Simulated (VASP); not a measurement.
A run of VASP 6.6.1 is set up as follows.

The input INCAR:

```
  PREC = Accurate
  ENCUT = 520
  EDIFF = 1E-6
  ISMEAR = 0
  SIGMA = 0.03
  LREAL = Auto
  LASPH = T
  NELM = 120
  ALGO = Normal
  ISIF = 2
  LWAVE = F
  LCHARG = T
  GGA = PE
  IVDW = 12
  LELF = T
  LVHAR = T
  NBANDS = 185
  GGA_COMPAT = F
  NELMDL = -8
```

KPOINTS

```
Automatic mesh
0
Gamma
  1 1 1
```

Contents of POSCAR:

```
Al24H2O37
1.0
    9.5180000000      0.0000000000      0.0000000000
   -4.7590000000      8.2428300000      0.0000000000
    0.0000000000      0.0000000000     21.5063460000
Al O H
24 37 2
Direct
    0.0000000000      0.0000000000      0.2169200000
    0.3349935500      0.1665735700      0.3034391000
   -0.0016788400     -0.0009983300      0.3583391400
    0.3333330000      0.1666670000      0.1162450000
    0.1666670000      0.3333330000      0.1941760000
    0.1672954400      0.3351053300      0.3160812500
    0.0000000000      0.5000000000      0.2169200000
    0.3346638500      0.6654920500      0.3052022600
   -0.0002915500      0.5002310700      0.3605929500
    0.3333330000      0.6666670000      0.1162450000
    0.1666670000      0.8333330000      0.1941760000
    0.1664797000      0.8331873200      0.3175781400
    0.5000000000      0.0000000000      0.2169200000
    0.8326971900      0.1671466600      0.3055756700
    0.5005547800      0.0002657300      0.3619621700
    0.8333330000      0.1666670000      0.1162450000
    0.6666670000      0.3333330000      0.1941760000
    0.6648005600      0.3345920300      0.3172033400
    0.5000000000      0.5000000000      0.2169200000
    0.8302421800      0.6654105800      0.3048144900
    0.5077688000      0.5086278700      0.3809383900
    0.8333330000      0.6666670000      0.1162450000
    0.6666670000      0.8333330000      0.1941760000
    0.6653770400      0.8314850000      0.3168081200
    0.1531200000      0.0000000000      0.1552100000
    0.0000000000      0.1531200000      0.1552100000
    0.3468800000      0.3468800000      0.1552100000
    0.4939086100      0.1751676400      0.3587083300
    0.3281055700      0.3227763400      0.3581146600
    0.1808955100      0.0071244500      0.3582536400
    0.0103930600      0.3351070300      0.2585672300
    0.1653554100      0.1763682300      0.2583911400
    0.3211227500      0.4871147300      0.2574838900
    0.1531200000      0.5000000000      0.1552100000
    0.0000000000      0.6531200000      0.1552100000
    0.3468800000      0.8468800000      0.1552100000
    0.4953024000      0.6741123600      0.3580696900
    0.3249099000      0.8196372500      0.3588978500
    0.1806044500      0.5042320900      0.3597418700
    0.0109705500      0.8356428800      0.2586929700
    0.1646217000      0.6754479900      0.2587654500
    0.3230908700      0.9878070900      0.2579467300
    0.6531200000      0.0000000000      0.1552100000
    0.5000000000      0.1531200000      0.1552100000
    0.8468800000      0.3468800000      0.1552100000
    0.9975974100      0.1772280900      0.3589698700
    0.8234362500      0.3200388600      0.3587526200
    0.6806649700      0.0044890600      0.3589034900
    0.5110893200      0.3329825400      0.2570457300
    0.6647574400      0.1757500300      0.2584363100
    0.8236161800      0.4889235900      0.2582154400
    0.6531200000      0.5000000000      0.1552100000
    0.5000000000      0.6531200000      0.1552100000
    0.8468800000      0.8468800000      0.1552100000
    0.9942443100      0.6755753600      0.3587755200
    0.8227975800      0.8182578100      0.3590570600
    0.6778178100      0.5055110300      0.3578499300
    0.5112293800      0.8351275500      0.2581998100
    0.6666122000      0.6791740700      0.2566353000
    0.8257683500      0.9903411400      0.2590500000
    0.4141194100      0.4202763000      0.4583373100
    0.3296802800      0.3280093100      0.4182664200
    0.3560427400      0.4708033600      0.4757325300
```

Potentials or basis: VASP PAW PBE potentials, release 64 (Al, O, H).

Run with:

```sh
$ cat potpaw_PBE.64/Al/POTCAR potpaw_PBE.64/O/POTCAR potpaw_PBE.64/H/POTCAR > POTCAR
$ mpirun -np 1 vasp_gam > vasp.out
```

Estimate the largest force.

6.587 eV/Å.

Estimate the dispersion energy per atom.

-0.157 eV.

Forces on the atoms (eV/Å):
```
Al  -0.014 -0.022 -2.479
Al  -0.004  0.013  0.008
Al   0.007  0.007  0.042
Al   0.027  0.026  6.572
Al   0.023  0.116 -0.671
Al   0.016  0.004  0.009
Al  -0.033  0.031 -2.363
Al   0.004 -0.002  0.013
Al  -0.004 -0.005  0.039
Al   0.018 -0.020  6.587
Al   0.014 -0.012 -0.536
Al   0.007  0.000  0.010
Al   0.034  0.005 -2.343
Al   0.008  0.000  0.011
Al  -0.009  0.004  0.034
Al  -0.008  0.005  6.586
Al  -0.072 -0.034 -0.503
Al  -0.005  0.005  0.002
Al  -0.001  0.041 -1.822
Al  -0.004  0.001  0.007
Al   0.010 -0.020  0.035
Al  -0.042 -0.002  6.577
Al   0.061 -0.119 -0.549
Al  -0.002 -0.006  0.017
O    1.881  0.487 -1.210
O   -1.371  1.405 -1.195
O   -0.531 -1.945 -1.306
O   -0.018  0.018 -0.013
O   -0.011 -0.008 -0.008
O    0.021  0.000 -0.015
O    0.001 -0.003  0.000
O    0.002 -0.002  0.002
O   -0.003  0.002  0.003
O    1.843  0.497 -1.269
O   -1.355  1.421 -1.193
O   -0.534 -1.909 -1.238
O   -0.016  0.014 -0.016
O   -0.002 -0.023 -0.016
O    0.021  0.003 -0.019
O    0.002 -0.003  0.001
O    0.000  0.004  0.000
O   -0.001  0.000  0.004
O    1.932  0.500 -1.216
O   -1.374  1.339 -1.312
O   -0.507 -1.904 -1.237
O   -0.021  0.015 -0.019
O   -0.010 -0.023 -0.019
O    0.029 -0.005 -0.021
O   -0.001 -0.003  0.006
O   -0.003  0.004  0.004
O   -0.003 -0.005  0.000
O    1.942  0.519 -1.326
O   -1.452  1.399 -1.336
O   -0.476 -1.821 -1.285
O   -0.012  0.021 -0.019
O   -0.012 -0.014 -0.019
O    0.019  0.002 -0.011
O    0.004  0.000  0.001
O    0.003 -0.001  0.003
O   -0.006  0.001 -0.001
O    0.080 -0.012 -0.063
H    0.001 -0.043 -0.014
H   -0.094  0.059  0.085
```

Caveat: the k points lie up to 0.76 Å⁻¹ apart; there is no dipole correction, which matters where the two faces differ.

Run time: the PBE+D3(BJ) single point behind this (63 atoms in its input) took 21 min of wall time on one MPI rank of virtual AMD Turin. The host was shared with other jobs, which can slow a run.
